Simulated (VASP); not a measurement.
Here is a VASP 6.6.1 calculation.

INCAR

```
SYSTEM = BaF2
PREC = Accurate ; ENCUT = 660
EDIFF = 1E-8 ; ISMEAR = 0
SIGMA = 0.01 ; LREAL = .False.
LASPH = .True. ; NELM = 120
ALGO = Normal ; ISIF = 3
LWAVE = .False. ; LCHARG = .False.
METAGGA = R2SCAN ; LMIXTAU = .True.
NBANDS = 19 ; IBRION = 6
NFREE = 2 ; POTIM = 0.015
NSW = 1 ; GGA_COMPAT = .False.
KPAR = 4
```

File KPOINTS:

```
regular mesh
0
Gamma
  6 6 6
  0 0 0
```

The input POSCAR:

```
BaF2
1.0
    0.0000000000      3.0963000000      3.0963000000
    3.0963000000      0.0000000000      3.0963000000
    3.0963000000      3.0963000000      0.0000000000
Ba F
1 2
Direct
    0.0000000000      0.0000000000      0.0000000000
    0.2500000000      0.2500000000      0.2500000000
    0.7500000000      0.7500000000      0.7500000000
```

Potentials or basis: VASP PAW PBE potentials, release 64 (Ba_sv, F).

Command:

```sh
$ cat potpaw_PBE.64/Ba_sv/POTCAR potpaw_PBE.64/F/POTCAR > POTCAR
$ mpirun -np 4 vasp_std > vasp.out
```

(1) What does it give for the elastic constants C11, C12, C44?

(2) Estimate the Voigt bulk modulus.

(3) Estimate the highest phonon frequency at Γ, LO-TO splitting left out.

Answers

(1) 98, 51, 27 GPa.

(2) 66 GPa.

(3) 254 cm⁻¹.

Pressure term: the cell is under a pressure of 0.97 GPa, the mean of the first three numbers on OUTCAR's first "in kB" line. With IBRION = 6, VASP's tables follow a convention in which the nine constants of the upper-left block (C11, C12, …, C33) lack the cell's pressure, while stability, moduli and sound speeds follow from the slopes of stress against strain, which include it. So 0.97 GPa was added to those nine, and the others, such as C44, are unchanged. That makes C11 98 GPa in place of 97, and the Voigt bulk modulus 66 GPa in place of 65.

Caveat: the PAW data sets were made with another functional, which shifts forces and pressure a little.

The r2SCAN elastic-constant run behind this (3 atoms in its input) needed 23 min on 4 MPI ranks of Intel Xeon Platinum 8259CL (Skylake/Cascade Lake). The host was shared with other jobs, which can slow a run.
